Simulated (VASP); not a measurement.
# TiGe4Mo (P1) in VASP: single point with PBE

Aim: the single point of TiGe4Mo with PBE.

Everything below comes from runs of VASP 6.6.1. Logs are shortened: lines on timing, memory, paths and dates and some standing lists are left out, and cuts for length are marked.

**1. The cell of the first run**

The typed cell holds 12 atoms: a = 5.007 Å, b = 5.052 Å, c = 7.924 Å, α = 79.54°, β = 80.32°, γ = 76.03°.

**2. Single point, PBE**

The input, INCAR:

```
SYSTEM = TiGe4Mo
ALGO = Normal
EDIFF = 1E-7
ENCUT = 520
GGA = PE
ISIF = 2
ISMEAR = 0
LASPH = .TRUE.
LCHARG = .FALSE.
LREAL = .FALSE.
LWAVE = .FALSE.
NBANDS = 94
NELM = 100
PREC = Accurate
SIGMA = 0.2
```

The input, KPOINTS:

```
k-points
0
G
  4 4 4
  0 0 0
```

The input, POSCAR:

```
TiGe4Mo
1.0
    2.4748611481     -4.3523744688     -0.0022840582
    2.4674040537     -0.0019374286      4.4080072871
   -4.9416820304     -4.3455105298      4.4135164748
Ti Ge Mo
2 8 2
Direct
    0.2495123069      0.2501866376      0.7499728428
    0.7497064725      0.7501830894      0.2499844310
    0.8711134633      0.5432303378      0.9569247706
    0.3711168685      0.0428042504      0.4570206181
    0.7610139793      0.0798502461      0.9204971865
    0.2610049719      0.5795800751      0.4205097885
    0.7388588677      0.4205777715      0.5795240034
    0.2388267733      0.9205481770      0.0795121459
    0.3792948086      0.7066869518      0.7929761090
    0.8792421379      0.2068008782      0.2930085544
    0.8751367737      0.8747901589      0.6250158544
    0.3751725764      0.3747614263      0.1250536953
```

Potentials or basis: VASP PAW PBE potentials, release 64 (Ti_sv, Ge_d, Mo_sv).

On the command line:

```console
> cat potpaw_PBE.64/Ti_sv/POTCAR potpaw_PBE.64/Ge_d/POTCAR potpaw_PBE.64/Mo_sv/POTCAR > POTCAR
> mpirun -np 1 vasp_std > vasp.out
```

OUTCAR:

```text
SYSTEM = TiGe4Mo
   EDIFF = 1E-7
   ENCUT = 520
   GGA = PE
   ISIF = 2
   ISMEAR = 0
   LASPH = .TRUE.
   LREAL = .FALSE.
   NELM = 100
   PREC = Accurate

 ion  position               nearest neighbor table
   1  0.250  0.250  0.750-   9 2.63   9 2.64   3 2.64   4 2.64   6 2.83   8 2.83   5 2.83   7 2.84

   2  0.750  0.750  0.250-  10 2.63  10 2.64   4 2.64   3 2.64   5 2.83   7 2.83   6 2.84   8 2.84

   3  0.871  0.543  0.957-   5 2.60   5 2.61   1 2.64   2 2.64  11 2.85   9 2.85  12 2.86  10 2.89
                             9 2.89  12 2.92
   4  0.371  0.043  0.457-   6 2.60   6 2.61   2 2.64   1 2.64  12 2.85  10 2.85  11 2.86   9 2.89
                            10 2.89  11 2.92
   5  0.761  0.080  0.920-   3 2.60   3 2.61  12 2.65  11 2.65   8 2.77   2 2.83   1 2.83
   6  0.261  0.580  0.421-   4 2.60   4 2.61  11 2.65  12 2.65   7 2.77   1 2.83   2 2.84
   7  0.739  0.421  0.580-   9 2.61  10 2.61  11 2.65  11 2.65   6 2.77   2 2.83   1 2.84
   8  0.239  0.921  0.080-  10 2.61   9 2.61  12 2.65  12 2.65   5 2.77   1 2.83   2 2.84
   9  0.379  0.707  0.793-   7 2.61   8 2.61   1 2.63   1 2.64  12 2.85   3 2.85  11 2.86   4 2.89
                             3 2.89  11 2.92
  10  0.879  0.207  0.293-   8 2.61   7 2.61   2 2.63   2 2.64  11 2.85   4 2.85  12 2.86   3 2.89
                             4 2.89  12 2.92
  11  0.875  0.875  0.625-   7 2.65   7 2.65   6 2.65   5 2.65   3 2.85  10 2.85   9 2.86   4 2.86
                             4 2.92   9 2.92
  12  0.375  0.375  0.125-   8 2.65   8 2.65   5 2.65   6 2.65   4 2.85   9 2.85  10 2.86   3 2.86
                            10 2.92   3 2.92

  LATTYP: Found a triclinic cell.
 ALAT       =     6.1949195152
 B/A-ratio  =     0.8082116320
 C/A-ratio  =     1.3863674727
 COS(alpha) =     0.0132180581
 COS(beta)  =     0.3536700141
 COS(gamma) =     0.6113875070

  Lattice vectors:

 A1 = (   0.0074570944,  -4.3504370402,  -4.4102913453)
 A2 = (   2.4748611481,  -4.3523744688,  -0.0022840582)
 A3 = (  -7.4090860841,  -4.3435731012,   0.0055091877)

Analysis of symmetry for initial positions (statically):
=====================================================================
 Subroutine PRICEL returns:
 Original cell was already a primitive cell.

 Routine SETGRP: Setting up the symmetry group for a
 triclinic supercell.

 Subroutine GETGRP returns: Found  1 space group operations
 (whereof  1 operations were pure point group operations)
 out of a pool of  2 trial point group operations.

The static configuration has the point symmetry C_1 .

Analysis of symmetry for dynamics (positions and initial velocities):
=====================================================================
 Subroutine PRICEL returns:
 Original cell was already a primitive cell.

 Routine SETGRP: Setting up the symmetry group for a
 triclinic supercell.

 Subroutine GETGRP returns: Found  1 space group operations
 (whereof  1 operations were pure point group operations)
 out of a pool of  2 trial point group operations.

The dynamic configuration has the point symmetry C_1 .

 Subroutine INISYM returns: Found  1 space group operations
 (whereof  1 operations are pure point group operations),
 and found     1 'primitive' translations

----------------------------------------------------------------------------------------

                                     Primitive cell

  volume of cell :     189.6141

  direct lattice vectors                    reciprocal lattice vectors
     2.474861148 -4.352374469 -0.002284058     0.100976089 -0.172312593 -0.056597605
     2.467404054 -0.001937429  4.408007287     0.101359555  0.057546104  0.170148656
    -4.941682030 -4.345510530  4.413516475    -0.101180776 -0.057563447  0.056611143

  length of vectors
     5.006806011  5.051595269  7.923560483     0.207583932  0.206242281  0.129444665

  position of ions in fractional coordinates (direct lattice)
     0.249512307  0.250186638  0.749972843
     0.749706473  0.750183089  0.249984431
     0.871113463  0.543230338  0.956924771
     0.371116869  0.042804250  0.457020618
     0.761013979  0.079850246  0.920497187
     0.261004972  0.579580075  0.420509788
     0.738858868  0.420577771  0.579524003
     0.238826773  0.920548177  0.079512146
     0.379294809  0.706686952  0.792976109
     0.879242138  0.206800878  0.293008554
     0.875136774  0.874790159  0.625015854
     0.375172576  0.374761426  0.125053695

  ion indices of the primitive-cell ions
   primitive index   ion index
                 1           1
                 2           2
                 3           3
                 4           4
                 5           5
                 6           6
                 7           7
                 8           8
                 9           9
                10          10
                11          11
                12          12

----------------------------------------------------------------------------------------

 KPOINTS: k-points

Automatic generation of k-mesh.
 Grid dimensions read from file:
 generate k-points for:    4    4    4

 Generating k-lattice:

  Cartesian coordinates                     Fractional coordinates (reciprocal lattice)
     0.025244022 -0.043078148 -0.014149401     0.250000000 -0.000000000 -0.000000000
     0.025339889  0.014386526  0.042537164    -0.000000000  0.250000000  0.000000000
    -0.025295194 -0.014390862  0.014152786     0.000000000  0.000000000  0.250000000

  Length of vectors
     0.051895983  0.051560570  0.032361166

  Shift w.r.t. Gamma in fractional coordinates (k-lattice)
     0.000000000  0.000000000  0.000000000

 Subroutine IBZKPT returns following result:
 ===========================================

 Found     36 irreducible k-points:

 Following reciprocal coordinates:
            Coordinates               Weight
  0.000000  0.000000  0.000000      1.000000
  0.250000 -0.000000 -0.000000      2.000000
  0.500000 -0.000000 -0.000000      1.000000
 -0.000000  0.250000  0.000000      2.000000
  0.250000  0.250000  0.000000      2.000000
  0.500000  0.250000 -0.000000      2.000000
[... 16 lines left out ...]
  0.000000 -0.250000  0.250000      2.000000
  0.250000 -0.250000  0.250000      2.000000
 [... further k-points ...]
   k-points           NKPTS =     36   k-points in BZ     NKDIM =     36   number of bands    NBANDS=     94
   number of dos      NEDOS =    301   number of ions     NIONS =     12
   total plane-waves  NPLWV =  96000
   dimension x,y,z NGX =    40 NGY =   40 NGZ =   60
   dimension x,y,z NGXF=    80 NGYF=   80 NGZF=  120
   ions per type =               2   8   2
   NGX,Y,Z   is equivalent  to a cutoff of  13.28, 13.16, 12.59 a.u.
   NGXF,Y,Z  is equivalent  to a cutoff of  26.56, 26.33, 25.18 a.u.
 SYSTEM =  TiGe4Mo
   PREC   = accura    normal or accurate (medium, high low for compatibility)
   ISTART =      0    job   : 0-new  1-cont  2-samecut
   ICHARG =      2    charge: 1-file 2-atom 10-const
   ISPIN  =      1    spin polarized calculation?
   LNONCOLLINEAR =      F non collinear calculations
   LSORBIT =      F    spin-orbit coupling
   LASPH  =      T    aspherical Exc in radial PAW
   ENCUT  =  520.0 eV  38.22 Ry    6.18 a.u.   9.31  9.39 14.73*2*pi/ulx,y,z
   NELM   =    100;   NELMIN=  2; NELMDL= -5     # of ELM steps
   EDIFF  = 0.1E-06   stopping-criterion for ELM
   LREAL  =      F    real-space projection
   EDIFFG = 0.1E-05   stopping-criterion for IOM
   NSW    =      0    number of steps for IOM
   IBRION =     -1    ionic relax: 0-MD 1-quasi-New 2-CG
   NFREE  =      0    steps in history (QN), initial steepest desc. (CG)
   ISIF   =      2    stress and relaxation
   ISYM   =      2    0-nonsym 1-usesym 2-fastsym
   POTIM  = 0.5000    time-step for ionic-motion
   TEBEG  =    0.0;   TEEND  =   0.0 temperature during run
   PSTRESS=    0.0 pullay stress
   NELECT =     164.0000    total number of electrons
   NUPDOWN=      -1.0000    fix difference up-down
   EMIN   =  10.00;   EMAX   =-10.00  energy-range for DOS
   EFERMI =   0.00;   METHOD = LEGACY
   ISMEAR =     0;   SIGMA  =   0.20  broadening in eV -4-tet -1-fermi 0-gaus
   EFERMI_NEDOS =   21; number of points for ismear=-14 and -15
   IALGO  =     38    algorithm
   IMIX   =      4    mixing-type and parameters
     AMIX     =   0.40;   BMIX     =  1.00
     AMIX_MAG =   1.60;   BMIX_MAG =  1.00
  volume/ion in A,a.u.               =      15.80       106.63
  Fermi-wavevector in a.u.,A,eV,Ry     =   1.559789  2.947574 33.102188  2.432942
  Thomas-Fermi vector in A             =   2.663096
   LORBIT       =      0    0 simple, 1 ext, 2 COOP (PROOUT), +10 PAW based schemes
   GGA     = PE    functional components
   LHFCALC =     F    Hartree Fock is set to
   AEXX    =    0.0000 exact exchange contribution
   IVDW    =     0    specifies the selected vdW correction
   LEPSILON=     F    determine dielectric tensor
   LRPA    =     F    only Hartree local field effects (RPA)
 non-spin polarized calculation
 Gauss-broadening in eV      SIGMA  =   0.20
  energy-cutoff  :      520.00
  volume of cell :      189.61
 maximum number of plane-waves:      5139
 NGX is ok and might be reduce to    40

 number of electron     163.9999967 magnetization

 Free energy of the ion-electron system (eV)
  ---------------------------------------------------
  ext. energy  EPLUGINS =         0.00000000
  ---------------------------------------------------
  free energy    TOTEN  =       -76.55470394 eV

  energy without entropy =      -76.42589886  energy(sigma->0) =      -76.49030140

 E-fermi :   9.5504     XC(G=0): -12.3487

 val. band max:        9.5465634653   @ k =   0.2500   0.5000   0.2500
 cond. band min:       9.5596984260   @ k =   0.5000   0.2500  -0.0000
 fundamental gap:      0.0131349606
 Fermi energy:         9.5503929943

 k-point     1 :       0.0000    0.0000    0.0000
  band No.  band energies     occupation
      1     -51.4761      2.00000
      2     -51.4757      2.00000
      3     -47.4406      2.00000
      4     -47.4403      2.00000
      5     -25.6615      2.00000
      6     -25.6590      2.00000
[... 86 lines left out ...]
     93      12.3389      0.00000
     94      12.3818      0.00000

 k-point     2 :       0.2500   -0.0000   -0.0000
  band No.  band energies     occupation
      1     -51.4761      2.00000
      2     -51.4757      2.00000
      3     -47.4406      2.00000
      4     -47.4403      2.00000
      5     -25.6610      2.00000
      6     -25.6592      2.00000
[... 2123 lines left out ...]
     93      11.9607      0.00000
     94      12.2239      0.00000

 k-point    24 :       0.2500   -0.2500    0.2500
  band No.  band energies     occupation
      1     -51.4761      2.00000
      2     -51.4757      2.00000
      3     -47.4406      2.00000
      4     -47.4403      2.00000
      5     -25.6620      2.00000
      6     -25.6605      2.00000
[... 86 lines left out ...]
     93      11.9353      0.00000
     94      11.9862      0.00000

 [... further k-points ...]

------------------------ aborting loop because EDIFF is reached ----------------------------------------

  FORCE on cell =-STRESS in cart. coord.  units (eV):
  Direction    XX          YY          ZZ          XY          YZ          ZX
  --------------------------------------------------------------------------------------
  -------------------------------------------------------------------------------------
  Total        0.3021064      0.0275574      0.3070706      0.0012155     -0.0123746     -0.0069357
  in kB        2.5527004      0.2328508      2.5946464      0.0102709     -0.1045613     -0.0586041
  external PRESSURE =       1.7933992 kB  Pullay stress =       0.0000000 kB

 VOLUME and BASIS-vectors are now :
 -----------------------------------------------------------------------------
  energy-cutoff  :      520.00
  volume of cell :      189.61
      direct lattice vectors                 reciprocal lattice vectors
     2.474861148 -4.352374469 -0.002284058     0.100976089 -0.172312593 -0.056597605
     2.467404054 -0.001937429  4.408007287     0.101359555  0.057546104  0.170148656
    -4.941682030 -4.345510530  4.413516475    -0.101180776 -0.057563447  0.056611143

 POSITION                                       TOTAL-FORCE (eV/Angst)
 -----------------------------------------------------------------------------------
     -2.47131     -4.34547      4.41227         0.008794     -0.002740      0.005615
      2.47108     -4.35077      4.40841         0.006205      0.003279      0.007351
     -1.23256     -7.95079      6.61598        -0.006601     -0.016542     -0.000150
     -1.23437     -3.60131      2.20490         0.002015     -0.014113      0.006101
     -2.46838     -7.31240      4.41287        -0.003217     -0.005185     -0.005884
     -0.00202     -2.96444      4.41012        -0.003336     -0.005192     -0.005538
      0.00249     -5.73493      4.40996        -0.001264      0.004280      0.010932
      2.46950     -1.38677      4.40817         0.000867      0.003080      0.014265
     -1.23625     -5.09809      6.61403         0.002069      0.013595     -0.007433
      1.23831     -5.10046      2.20277         0.004676      0.014677     -0.013620
      1.23567     -6.52663      6.61260        -0.005913      0.001484     -0.005733
      1.23521     -2.17704      2.20302        -0.004296      0.003377     -0.005906
 -----------------------------------------------------------------------------------
    total drift:                                0.000235     -0.000196     -0.000016

  FREE ENERGIE OF THE ION-ELECTRON SYSTEM (eV)
  ---------------------------------------------------
  free  energy   TOTEN  =       -76.5547039429 eV

  energy  without entropy=      -76.4258988574  energy(sigma->0) =      -76.49030140
```

Wall time 33 min (1 thread of Intel Xeon 8481C, shared host); peak memory 0.61 GiB.

What came out:

```yaml
Free_energy: -76.5547 eV
Pressure: 0.2 GPa
Largest_force: 0.021 eV/Å
Band_gap_on_the_k_mesh: zero (bands 82 and 83 overlap by 0.41 eV)
```

Forces on the atoms (eV/Å):
```
Ti   0.009 -0.003  0.006
Ti   0.006  0.003  0.007
Ge  -0.007 -0.017  0.000
Ge   0.002 -0.014  0.006
Ge  -0.003 -0.005 -0.006
Ge  -0.003 -0.005 -0.006
Ge  -0.001  0.004  0.011
Ge   0.001  0.003  0.014
Ge   0.002  0.014 -0.007
Ge   0.005  0.015 -0.014
Mo  -0.006  0.001 -0.006
Mo  -0.004  0.003 -0.006
```

Levels at points of the mesh, in eV from the Fermi level:
| k point | band 79 | band 80 | band 81 | band 82 | band 83 | band 84 | band 85 | band 86 |
| --- | --- | --- | --- | --- | --- | --- | --- | --- |
| (0.00, 0.00, 0.00) | -1.63 | -0.89 | -0.63 | 0.03 | 0.42 | 0.82 | 0.83 | 1.28 |
| (0.50, 0.00, 0.00) | -1.67 | -1.67 | -0.38 | -0.38 | 0.59 | 0.59 | 1.51 | 1.51 |
| (0.00, 0.50, 0.00) | -1.58 | -1.58 | -0.31 | -0.31 | 0.20 | 0.20 | 0.62 | 0.62 |
| (0.50, 0.50, 0.00) | -0.88 | -0.63 | -0.29 | -0.07 | 0.02 | 0.43 | 0.82 | 1.19 |
| (0.00, 0.00, 0.50) | -1.77 | -1.77 | -1.22 | -1.22 | 0.39 | 0.39 | 1.48 | 1.48 |
| (0.50, 0.00, 0.50) | -0.89 | -0.63 | -0.08 | 0.02 | 0.43 | 0.54 | 0.82 | 1.27 |
| (0.00, 0.50, 0.50) | -0.88 | -0.63 | -0.19 | 0.03 | 0.05 | 0.42 | 0.82 | 1.28 |
| (0.50, 0.50, 0.50) | -0.60 | -0.60 | -0.18 | -0.18 | -0.01 | -0.01 | 0.80 | 0.80 |
